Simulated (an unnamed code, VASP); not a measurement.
## One calculation of Si8N, two programs

```
Si N
1.0
     4.65798    2.68929    1.85981
    -4.65798    2.68929    1.85981
     0.00000   -5.37858    1.85981
Si N
8 1
Direct
  0.02306 0.72142 0.52535
  0.97694 0.27858 0.47465
  0.71550 0.71550 0.71550
  0.27858 0.47465 0.97694
  0.47465 0.97694 0.27858
  0.72142 0.52535 0.02306
  0.28450 0.28450 0.28450
  0.52535 0.02306 0.72142
  0.72142 0.22535 0.72306
```

Alike in both runs: task single point; functional LDA; k mesh 6 × 6 × 6; no spin polarisation.

```csv
,VASP,unnamed code
version,VASP 6.6.1,unnamed code
potentials or method,"VASP PAW LDA potentials, release 64 (Si, N)","scalar-relativistic, plane waves, PAW"
plane-wave cutoff (eV),520,420
occupations,tetrahedron,tetrahedron-uncorrected
valence electrons in the cell,37,37
```

```tsv
	VASP	unnamed code	unnamed code less VASP
gap on the k mesh at the Fermi level (eV)	none	none	-
pressure (GPa)	19.7	20.0	+0.33
traceless stress, the component that is largest in VASP (GPa)	25.12	25.60	+0.480
rms of the force components (eV/Å)	8.862	9.055	+0.1926
```

The unnamed code warns that its potentials were made for another functional, while VASP's fit it. LDA's correlation is that of Perdew and Zunger in VASP and of Perdew and Wang (1992) in the unnamed code. Atom by atom the forces differ by 0.194 eV/Å (rms over components). A gap of «none» marks a metal or a gap that the smearing closes. The unnamed code's warnings: band table not solved further.

Cost of the runs:

|  | VASP | unnamed code |
| --- | --- | --- |
| wall time | not given | 11 s |
| run on | 1 core | 4 threads |
| processor | virtual AMD Turin | Arm Neoverse V2 |
| launch command | `mpirun -np 1 vasp_std > vasp.out` | `dft run input.yaml --threads 4 --pin off --max-ram 8192MiB --backend cpu --events-out ev --progress --plain --runs-dir out` |

Each time is that of a single run on a host shared with other jobs, which can slow it. A run may also have computed things that aren't shown. The unnamed code was a development build. These times show the scale of the cost.
